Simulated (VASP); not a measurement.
Wanted: the native input for a VASP 6.6.1 run.

* Task: single point
* Functional: PBE
* Potentials or basis: VASP PAW PBE potentials, release 64 (Ru_pv, Br, Cl)
* Cutoff: 520 eV
* k mesh: 8 × 8 × 8
* Occupations: gaussian, width 0.1 eV
* Spin: collinear spin
* Starting moments: [3.73, 0.56, -0.27, -0.27, -0.27, -0.27] μB
* Dipole correction: no
* Further INCAR settings: ALGO = Normal; EDIFF = 1e-07; NBANDS = 38

The structure of RuBrCl4 lies in POSCAR:

```
RuBrCl4
1.0
    0.0000000000      4.0671518600      4.0671518600
    4.0671518600      0.0000000000      4.0671518600
    4.0671518600      4.0671518600      0.0000000000
Ru Br Cl
1 1 4
Direct
    0.0000000000      0.0000000000      0.0000000000
    0.7500000000      0.7500000000      0.7500000000
    0.8762494251      0.3745835250      0.3745835250
    0.3745835250      0.3745835250      0.3745835250
    0.3745835250      0.8762494251      0.3745835250
    0.3745835250      0.3745835250      0.8762494251
```

The cell was generated, and may not be a known phase.

These files were run (other wordings do the same):

INCAR

```
PREC = Accurate
ENCUT = 520
EDIFF = 1E-7
ISMEAR = 0
SIGMA = 0.1
LREAL = False
LASPH = True
NELM = 150
ALGO = Normal
ISIF = 2
LWAVE = False
LCHARG = False
ISPIN = 2
MAGMOM = 3.73 0.56 -0.27 -0.27 -0.27 -0.27
LORBIT = 11
LMAXMIX = 4
GGA = PE
NBANDS = 38
```

KPOINTS

```
regular mesh
0
Gamma
  8 8 8
```

Potentials or basis: VASP PAW PBE potentials, release 64 (Ru_pv, Br, Cl).

Launch:

```bash
$ cat potpaw_PBE.64/Ru_pv/POTCAR potpaw_PBE.64/Br/POTCAR potpaw_PBE.64/Cl/POTCAR > POTCAR
$ mpirun -np 1 vasp_std > vasp.out
```

Results of the run:

The pressure is 0.0 GPa. The largest force is 0.026 eV/Å and the net moment is 3.25 μB per cell. The site moments are Ru +3.19; Br +0.30; Cl -0.11 μB and the valence electrons inside the program's atomic spheres are Ru 11.87; Br 4.75; Cl 4.96.

Wall time 8.8 min on 1 thread of Intel(R) Xeon(R) Platinum 8259CL CPU @ 2.50GHz (Skylake/Cascade Lake), on a shared host, peak memory 0.54 GiB.
